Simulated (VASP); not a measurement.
# Fe (P6_3/mmc) in VASP: notebook

The runs below take Fe through single point, with LDA.

Everything below comes from runs of VASP 6.6.1. Logs are shortened: lines on timing, memory, paths and dates and some standing lists are left out, and cuts for length are marked.

## 1. The cell of the first run

Symmetry: P6_3/mmc, No. 194, hexagonal system. The conventional cell has a = 2.364 Å, b = 2.364 Å, c = 7.609 Å, α = 90.00°, β = 90.00°, γ = 120.00°. Fe (site symmetry -3m) has 12 Fe at 2.34 to 2.36 Å within 3.1 Å. Fe (site symmetry -6m2) has 12 Fe at 2.34 to 2.36 Å within 3.1 Å.

This isn't the form of Fe at room conditions, which is bcc.

## 2. Single point, LDA, collinear spin, ferromagnetic start (9.20 Å³/atom)

Contents of INCAR:

```
ALGO     = Normal         # electronic algorithm
EDIFF    = 1E-7           # SCF threshold, eV
ENCUT    = 520            # plane-wave cutoff, eV
GGA      = CA             # functional
ISIF     = 2              # what is computed and relaxed
ISMEAR   = -1             # smearing method
ISPIN    = 2              # spin polarisation
LASPH    = True           # aspherical terms in the spheres
LCHARG   = True           # write CHGCAR
LELF     = True           # ELF
LMAXMIX  = 4              # l up to which the mixer works
LORBIT   = 11             # projections on sites
LREAL    = False          # projectors in reciprocal space
LVHAR    = True         
LWAVE    = False          # write WAVECAR
MAGMOM   = 2.5 2.5 2.5 2.5 # initial moments
NBANDS   = 28             # bands
NELM     = 150            # most SCF steps
PREC     = Accurate       # precision mode
SIGMA    = 0.05           # smearing width, eV
```

Contents of KPOINTS:

```
k-points
0
Gamma
  17 17 5
```

Contents of POSCAR:

```
Fe
1.0
    2.3636471669      0.0000000000      0.0000000000
   -1.1818235835      2.0469784921      0.0000000000
    0.0000000000      0.0000000000      7.6089495577
Fe
4
Direct
    1.0000000000      1.0000000000      0.0000000000
    0.0000000000      0.0000000000      0.5000000000
    0.3333333333      0.6666666667      0.2500000000
    0.6666666667      0.3333333333      0.7500000000
```

Potentials or basis: VASP PAW LDA potentials, release 64 (Fe).

Run with:

```console
$ cat potpaw_LDA.64/Fe/POTCAR > POTCAR
$ mpirun -np 1 vasp_std > vasp.out
```

OUTCAR:

```text
EDIFF = 1E-7
   ENCUT = 520
   GGA = CA
   ISIF = 2
   ISMEAR = -1
   ISPIN = 2
   LASPH = True
   LORBIT = 11
   LREAL = False
   NELM = 150
   PREC = Accurate

 ion  position               nearest neighbor table
   1  0.000  0.000  0.000-   3 2.34   4 2.34   4 2.34   3 2.34   4 2.34   3 2.34
   2  0.000  0.000  0.500-   3 2.34   4 2.34   4 2.34   3 2.34   4 2.34   3 2.34
   3  0.333  0.667  0.250-   1 2.34   2 2.34   1 2.34   2 2.34   1 2.34   2 2.34
   4  0.667  0.333  0.750-   1 2.34   2 2.34   1 2.34   2 2.34   1 2.34   2 2.34

  LATTYP: Found a hexagonal cell.
 ALAT       =     2.3636471669
 C/A-ratio  =     3.2191562532

  Lattice vectors:

 A1 = (   2.3636471669,   0.0000000000,   0.0000000000)
 A2 = (  -1.1818235835,   2.0469784921,   0.0000000000)
 A3 = (   0.0000000000,   0.0000000000,   7.6089495577)

Analysis of symmetry for initial positions (statically):
=====================================================================
 Subroutine PRICEL returns:
 Original cell was already a primitive cell.

 Routine SETGRP: Setting up the symmetry group for a
 hexagonal supercell.

 Subroutine GETGRP returns: Found 24 space group operations
 (whereof 12 operations were pure point group operations)
 out of a pool of 24 trial point group operations.

The static configuration has the point symmetry D_3d.
 The point group associated with its full space group is D_6h.

Analysis of symmetry for dynamics (positions and initial velocities):
=====================================================================
 Subroutine PRICEL returns:
 Original cell was already a primitive cell.

 Routine SETGRP: Setting up the symmetry group for a
 hexagonal supercell.

 Subroutine GETGRP returns: Found 24 space group operations
 (whereof 12 operations were pure point group operations)
 out of a pool of 24 trial point group operations.

The dynamic configuration has the point symmetry D_3d.
 The point group associated with its full space group is D_6h.

Analysis of structural, dynamic, and magnetic symmetry:
=====================================================================
 Subroutine PRICEL returns:
 Original cell was already a primitive cell.

 Routine SETGRP: Setting up the symmetry group for a
 hexagonal supercell.

 Subroutine GETGRP returns: Found 24 space group operations
 (whereof 12 operations were pure point group operations)
 out of a pool of 24 trial point group operations.

The overall configuration has the point symmetry D_3d.
 The point group associated with its full space group is D_6h.

 Subroutine INISYM returns: Found 24 space group operations
 (whereof 12 operations are pure point group operations),
 and found     1 'primitive' translations

----------------------------------------------------------------------------------------

                                     Primitive cell

  volume of cell :      36.8146

  direct lattice vectors                    reciprocal lattice vectors
     2.363647167  0.000000000  0.000000000     0.423074989  0.244262459  0.000000000
    -1.181823583  2.046978492  0.000000000     0.000000000  0.488524918  0.000000000
     0.000000000  0.000000000  7.608949558     0.000000000  0.000000000  0.131424186

  length of vectors
     2.363647167  2.363647167  7.608949558     0.488524918  0.488524918  0.131424186

  position of ions in fractional coordinates (direct lattice)
     0.000000000  0.000000000  0.000000000
     0.000000000  0.000000000  0.500000000
     0.333333333  0.666666667  0.250000000
     0.666666667  0.333333333  0.750000000

  ion indices of the primitive-cell ions
   primitive index   ion index
                 1           1
                 2           2
                 3           3
                 4           4

----------------------------------------------------------------------------------------

 KPOINTS: k-points

Automatic generation of k-mesh.
 Grid dimensions read from file:
 generate k-points for:   17   17    5

 Generating k-lattice:

  Cartesian coordinates                     Fractional coordinates (reciprocal lattice)
     0.024886764  0.014368380  0.000000000     0.058823529  0.000000000  0.000000000
     0.000000000  0.028736760  0.000000000     0.000000000  0.058823529  0.000000000
     0.000000000  0.000000000  0.026284837     0.000000000  0.000000000  0.200000000

  Length of vectors
     0.028736760  0.028736760  0.026284837

  Shift w.r.t. Gamma in fractional coordinates (k-lattice)
     0.000000000  0.000000000  0.000000000

 Subroutine IBZKPT returns following result:
 ===========================================

 Found     99 irreducible k-points:

 Following reciprocal coordinates:
            Coordinates               Weight
  0.000000  0.000000  0.000000      1.000000
  0.058824  0.000000  0.000000      6.000000
  0.117647  0.000000  0.000000      6.000000
  0.176471  0.000000  0.000000      6.000000
  0.235294  0.000000  0.000000      6.000000
  0.294118  0.000000  0.000000      6.000000
[... 16 lines left out ...]
  0.411765  0.117647  0.000000     12.000000
  0.176471  0.176471  0.000000      6.000000
 [... further k-points ...]
   k-points           NKPTS =     99   k-points in BZ     NKDIM =     99   number of bands    NBANDS=     28
   number of dos      NEDOS =    301   number of ions     NIONS =      4
   total plane-waves  NPLWV =  19440
   dimension x,y,z NGX =    18 NGY =   18 NGZ =   60
   dimension x,y,z NGXF=    36 NGYF=   36 NGZF=  120
   ions per type =               4
   NGX,Y,Z   is equivalent  to a cutoff of  12.66, 12.66, 13.11 a.u.
   NGXF,Y,Z  is equivalent  to a cutoff of  25.32, 25.32, 26.22 a.u.
 SYSTEM =  unknown system
   PREC   = accura    normal or accurate (medium, high low for compatibility)
   ISTART =      0    job   : 0-new  1-cont  2-samecut
   ICHARG =      2    charge: 1-file 2-atom 10-const
   ISPIN  =      2    spin polarized calculation?
   LNONCOLLINEAR =      F non collinear calculations
   LSORBIT =      F    spin-orbit coupling
   LASPH  =      T    aspherical Exc in radial PAW
   ENCUT  =  520.0 eV  38.22 Ry    6.18 a.u.   4.39  4.39 14.15*2*pi/ulx,y,z
   NELM   =    150;   NELMIN=  2; NELMDL= -5     # of ELM steps
   EDIFF  = 0.1E-06   stopping-criterion for ELM
   LREAL  =      F    real-space projection
   EDIFFG = 0.1E-05   stopping-criterion for IOM
   NSW    =      0    number of steps for IOM
   IBRION =     -1    ionic relax: 0-MD 1-quasi-New 2-CG
   NFREE  =      0    steps in history (QN), initial steepest desc. (CG)
   ISIF   =      2    stress and relaxation
   ISYM   =      2    0-nonsym 1-usesym 2-fastsym
   POTIM  = 0.5000    time-step for ionic-motion
   TEBEG  =    0.0;   TEEND  =   0.0 temperature during run
   PSTRESS=    0.0 pullay stress
   NELECT =      32.0000    total number of electrons
   NUPDOWN=      -1.0000    fix difference up-down
   EMIN   =  10.00;   EMAX   =-10.00  energy-range for DOS
   EFERMI =   0.00;   METHOD = LEGACY
   ISMEAR =    -1;   SIGMA  =   0.05  broadening in eV -4-tet -1-fermi 0-gaus
   EFERMI_NEDOS =   21; number of points for ismear=-14 and -15
   IALGO  =     38    algorithm
   IMIX   =      4    mixing-type and parameters
     AMIX     =   0.40;   BMIX     =  1.00
     AMIX_MAG =   1.60;   BMIX_MAG =  1.00
  volume/ion in A,a.u.               =       9.20        62.11
  Fermi-wavevector in a.u.,A,eV,Ry     =   1.562373  2.952456 33.211932  2.441008
  Thomas-Fermi vector in A             =   2.665301
   LORBIT       =     11    0 simple, 1 ext, 2 COOP (PROOUT), +10 PAW based schemes
   GGA     = CA    functional components
   LHFCALC =     F    Hartree Fock is set to
   AEXX    =    0.0000 exact exchange contribution
   IVDW    =     0    specifies the selected vdW correction
   LEPSILON=     F    determine dielectric tensor
   LRPA    =     F    only Hartree local field effects (RPA)
 spin polarized calculation
  energy-cutoff  :      520.00
  volume of cell :       36.81
 maximum number of plane-waves:      1019
 NGX is ok and might be reduce to    18

 number of electron      31.9999962 magnetization       0.0003646

 number of electron      31.9999962 magnetization      -0.0009950

 Free energy of the ion-electron system (eV)
  ---------------------------------------------------
  ext. energy  EPLUGINS =         0.00000000
  ---------------------------------------------------
  free energy    TOTEN  =       -37.35426983 eV

  energy without entropy =      -37.30010496  energy(sigma->0) =      -37.32718740

 E-fermi :   7.9746     XC(G=0): -14.6739

 val. band max:        7.9722063664   @ k =   0.3529   0.2941   0.0000
 cond. band min:       7.9769942546   @ k =   0.4118   0.1176   0.2000
 fundamental gap:      0.0047878881
 Fermi energy:         7.9746014510

 spin component 1

 k-point     1 :       0.0000    0.0000    0.0000
  band No.  band energies     occupation
      1      -1.4478      1.00000
      2       1.0719      1.00000
      3       1.0761      1.00000
      4       2.4354      1.00000
      5       5.5319      1.00000
      6       5.5326      1.00000
[... 20 lines left out ...]
     27      26.0898      0.00000
[... 691 lines left out ...]
      6       4.3135      1.00000
[... 20 lines left out ...]
     27      23.3207      0.00000
     28      24.9227      0.00000

 [... further k-points ...]

 spin component 2

 k-point     1 :       0.0000    0.0000    0.0000
  band No.  band energies     occupation
      1      -1.4479      1.00000
      2       1.0719      1.00000
      3       1.0760      1.00000
      4       2.4352      1.00000
      5       5.5319      1.00000
      6       5.5323      1.00000
[... 20 lines left out ...]
     27      26.0897      0.00000
[... 691 lines left out ...]
      6       4.3133      1.00000
[... 20 lines left out ...]
     27      23.3206      0.00000
     28      24.9226      0.00000

 [... further k-points ...]
[... 5 lines left out ...]
  --------------------------------------------------------------------------------------
  -------------------------------------------------------------------------------------
  Total        3.4901097      3.4901097      3.4548099     -0.0000000      0.0000000      0.0000000
  in kB      151.8899442    151.8899442    150.3536948     -0.0000000      0.0000000      0.0000000
  external PRESSURE =     151.3778611 kB  Pullay stress =       0.0000000 kB

 VOLUME and BASIS-vectors are now :
 -----------------------------------------------------------------------------
  energy-cutoff  :      520.00
  volume of cell :       36.81
      direct lattice vectors                 reciprocal lattice vectors
     2.363647167  0.000000000  0.000000000     0.423074989  0.244262459  0.000000000
    -1.181823583  2.046978492  0.000000000     0.000000000  0.488524918  0.000000000
     0.000000000  0.000000000  7.608949558     0.000000000  0.000000000  0.131424186

 POSITION                                       TOTAL-FORCE (eV/Angst)
 -----------------------------------------------------------------------------------
      0.00000      0.00000      0.00000        -0.000000      0.000000      0.000000
      0.00000      0.00000      3.80447        -0.000000      0.000000      0.000000
     -0.00000      1.36465      1.90224        -0.000000      0.000000      0.000000
      1.18182      0.68233      5.70671         0.000000     -0.000000     -0.000000
 -----------------------------------------------------------------------------------
    total drift:                                0.000000     -0.000000      0.000000

  FREE ENERGIE OF THE ION-ELECTRON SYSTEM (eV)
  ---------------------------------------------------
  free  energy   TOTEN  =       -37.3542698346 eV

  energy  without entropy=      -37.3001049636  energy(sigma->0) =      -37.32718740

 total charge

# of ion       s       p       d       tot
------------------------------------------
    1        0.593   0.741   6.466   7.799
    2        0.593   0.741   6.466   7.799
    3        0.592   0.741   6.468   7.801
    4        0.592   0.741   6.468   7.801
--------------------------------------------------
tot          2.370   2.963  25.868  31.201

 magnetization (x)

# of ion       s       p       d       tot
------------------------------------------
    1        0.000   0.000  -0.000  -0.000
    2        0.000   0.000  -0.000  -0.000
    3        0.000  -0.000  -0.000  -0.000
    4        0.000  -0.000  -0.000  -0.000
--------------------------------------------------
tot          0.000   0.000  -0.001  -0.001
```

Run time: 7.5 min. Hardware: 1 thread of Intel Xeon Platinum 8259CL at 2.50GHz (Skylake/Cascade Lake), shared host; peak memory 0.24 GiB.

What came out:

| Item | Value |
| --- | --- |
| Free energy | -37.3543 eV |
| Pressure | 15.1 GPa |
| Band gap on the k mesh | zero (filled and empty bands overlap) |
| Net moment | 0.00 μB per cell |
| Valence electrons inside the program's atomic spheres | Fe 7.80 |

Stress tensor (GPa, compression positive):
```
15.19  0.00  0.00
 0.00 15.19  0.00
 0.00  0.00 15.04
```

Levels at points of the mesh, in eV from the Fermi level:
Spin up:
```csv
k point,band 12,band 13,band 14,band 15,band 16,band 17,band 18,band 19,band 20,band 21
"(0.00, 0.00, 0.00)",-1.63,-1.63,-1.54,-1.54,-0.54,-0.54,-0.01,-0.01,0.42,0.42
```
Spin down:
```
           k point  band 14  band 15  band 16  band 17  band 18  band 19
(0.00, 0.00, 0.00)    -1.54    -1.54    -0.54    -0.54    -0.01    -0.01
```

Caveat: the cell stands under pressure; the moments typed at the start vanished in this run.

## 3. Single point, LDA, collinear spin, ferromagnetic start (9.59 Å³/atom)

This run uses another cell than the first one, of 9.59 Å³/atom.

Contents of INCAR:

```
ALGO = Normal ; EDIFF = 1E-7
ENCUT = 520 ; GGA = CA
ISIF = 2 ; ISMEAR = -1
ISPIN = 2 ; LASPH = True
LCHARG = False ; LMAXMIX = 4
LORBIT = 11 ; LREAL = False
LWAVE = False ; MAGMOM = 2.5 2.5 2.5 2.5
NBANDS = 28 ; NELM = 150
PREC = Accurate ; SIGMA = 0.05
```

KPOINTS is that of step 2.

Contents of POSCAR:

```
Fe
1.0
    2.3960299192      0.0000000000      0.0000000000
   -1.1980149596      2.0750227782      0.0000000000
    0.0000000000      0.0000000000      7.7131946974
Fe
4
Direct
    1.0000000000      1.0000000000      0.0000000000
    0.0000000000      0.0000000000      0.5000000000
    0.3333333333      0.6666666667      0.2500000000
    0.6666666667      0.3333333333      0.7500000000
```

Potentials or basis: VASP PAW LDA potentials, release 64 (Fe).

Run with:

```console
$ cat potpaw_LDA.64/Fe/POTCAR > POTCAR
$ mpirun -np 1 vasp_std > vasp.out
```

Wall time 8.2 min (1 thread of Intel Xeon Platinum 8259CL at 2.50GHz (Skylake/Cascade Lake), shared host); peak memory 0.24 GiB.

Results (log left out):

- Free energy: -37.4229 eV
- Pressure: -0.3 GPa
- Band gap on the k mesh: zero (filled and empty bands overlap)
- Net moment: 0.00 μB per cell
- Valence electrons inside the program's atomic spheres: Fe 7.68

Stress tensor (GPa, compression positive):
```
-0.15  0.00  0.00
 0.00 -0.15  0.00
 0.00  0.00 -0.55
```

Levels at points of the mesh, in eV from the Fermi level:
Spin up:
| k point | band 13 | band 14 | band 15 | band 16 | band 17 | band 18 | band 19 | band 20 |
| --- | --- | --- | --- | --- | --- | --- | --- | --- |
| (0.00, 0.00, 0.00) | -1.53 | -1.45 | -1.45 | -0.51 | -0.51 | -0.01 | -0.01 | 0.39 |
Spin down:
| k point | band 12 | band 13 | band 14 | band 15 | band 16 | band 17 | band 18 | band 19 | band 20 | band 21 |
| --- | --- | --- | --- | --- | --- | --- | --- | --- | --- | --- |
| (0.00, 0.00, 0.00) | -1.53 | -1.53 | -1.45 | -1.45 | -0.50 | -0.50 | -0.01 | -0.01 | 0.39 | 0.39 |

Caveat: the moments typed at the start vanished in this run.

## 4. Single point, LDA, collinear spin, ferromagnetic start (9.97 Å³/atom)

This run uses another cell than the first one, of 9.97 Å³/atom.

Contents of INCAR:

```
ALGO = Normal
EDIFF = 1E-6
ENCUT = 520
GGA = CA
ISIF = 2
ISMEAR = -1
ISPIN = 2
LASPH = True
LCHARG = False
LMAXMIX = 4
LORBIT = 11
LREAL = False
LWAVE = False
MAGMOM = 2.5 2.5 2.5 2.5
NBANDS = 28
NELM = 150
PREC = Accurate
SIGMA = 0.05
```

KPOINTS is that of step 3.

Contents of POSCAR:

```
Fe
1.0
    2.4275602445      0.0000000000      0.0000000000
   -1.2137801223      2.1023288409      0.0000000000
    0.0000000000      0.0000000000      7.8146957411
Fe
4
Direct
    1.0000000000      1.0000000000      0.0000000000
    0.0000000000      0.0000000000      0.5000000000
    0.3333333333      0.6666666667      0.2500000000
    0.6666666667      0.3333333333      0.7500000000
```

Run with:

```console
$ cat potpaw_LDA.64/Fe/POTCAR > POTCAR
$ mpirun -np 1 vasp_std > vasp.out
```

Wall time 7.7 min (1 thread of Intel Xeon Platinum 8259CL at 2.50GHz (Skylake/Cascade Lake), shared host); peak memory 0.25 GiB.

It converged, with:

```
Free energy                                           : -37.3592 eV
Pressure                                              : -12.6 GPa
Net moment                                            : 0.23 μB per cell
Site moments                                          : Fe +0.00, +0.11 (each value once) μB
Valence electrons inside the program's atomic spheres : Fe 7.57
```

Stress tensor (GPa, compression positive):
```
-12.38   0.00   0.00
  0.00 -12.38   0.00
  0.00   0.00 -12.95
```

Levels at points of the mesh, in eV from the Fermi level:
Spin up:
| k point | band 14 | band 15 | band 16 | band 17 | band 18 | band 19 |
| --- | --- | --- | --- | --- | --- | --- |
| (0.00, 0.00, 0.00) | -1.38 | -1.38 | -0.50 | -0.50 | -0.07 | -0.07 |
Spin down:
```csv
k point,band 12,band 13,band 14,band 15,band 16,band 17,band 18,band 19
"(0.00, 0.00, 0.00)",-1.40,-1.40,-1.36,-1.36,-0.46,-0.46,0.05,0.05
```

Caveat: the cell stands under tension.
